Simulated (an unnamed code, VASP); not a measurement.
One calculation of B, two programs

The input INCAR:

```
PREC = Accurate
ENCUT = 520
EDIFF = 1E-6
ISMEAR = -1
SIGMA = 0.1
LREAL = False
LASPH = True
NELM = 60
ALGO = Normal
ISIF = 2
LWAVE = False
LCHARG = True
LELF = True
LVHAR = True
NBANDS = 10
```

The input KPOINTS:

```
Automatic mesh
0
Gamma
  22 22 13
```

Contents of POSCAR:

```
B
1.0
   -2.4623893140      2.6479007509      0.7973833732
    2.6479007509     -2.4623893140      0.7973833732
    1.9669773797      1.9669773797     -0.4576188367
B
2
Direct
    0.0679677043      0.9320322957      0.0000000000
    0.6820322957      0.3179677043      0.5000000000
```

Input for the unnamed code:

```yaml
crystal:
  lattice:
    - [-2.462389314, 2.6479007509, 0.7973833732]
    - [2.6479007509, -2.462389314, 0.7973833732]
    - [1.9669773797, 1.9669773797, -0.4576188367]
  atoms:
    - { symbol: B, position: [0.0679677043, 0.9320322957, 0.0] }
    - { symbol: B, position: [0.6820322957, 0.3179677043, 0.5] }
hamiltonian:
  xc: lda
  pseudopotentials:
    kind: paw
    paw:
      B: "pseudopotentials/B.paw"
basis:
  ecutwfc: 420
  fft_grid_basis: typed
kpoints:
  mp_grid: { grid: [22, 22, 13], shift: [0, 0, 0] }
magnetization:
  spin_polarized: false
scf:
  occupations: { method: fermi_dirac, width: 0.1 }
  lower_state_search: "off"
output:
  stress: true
```

Alike in both runs: task single point; functional LDA; k mesh 22 × 22 × 13; occupations fermi-dirac, width 0.1 eV; no spin polarisation.

|  | VASP | unnamed code |
| --- | --- | --- |
| version | VASP 6.6.1 | unnamed code |
| potentials or method | VASP PAW LDA potentials, release 64 (B), cutoff 520 eV | plane waves (420 eV) with PAW, scalar-relativistic |
| valence electrons in the cell | 6 | 6 |

|  | VASP | unnamed code | unnamed code less VASP |
| --- | --- | --- | --- |
| pressure (GPa) | 0.2 | 0.0 | -0.13 |
| traceless stress, the component that is largest in VASP (GPa) | 0.35 | 0.23 | -0.123 |

LDA's correlation is that of Perdew and Zunger in VASP and of Perdew and Wang (1992) in the unnamed code.

Cost of the runs:

|  | unnamed code | VASP |
| --- | --- | --- |
| wall time | 4.7 s | not given |
| run on | 2 threads | 1 core |
| processor | Arm Neoverse V1 | Intel Xeon 6975P-C (Granite Rapids) |
| launch command | not recorded | `mpirun -np 1 vasp_std > vasp.out` |

Each run was timed once on a host shared with other jobs, which can slow it. A time includes anything else that the run computed. The unnamed code was a development build.
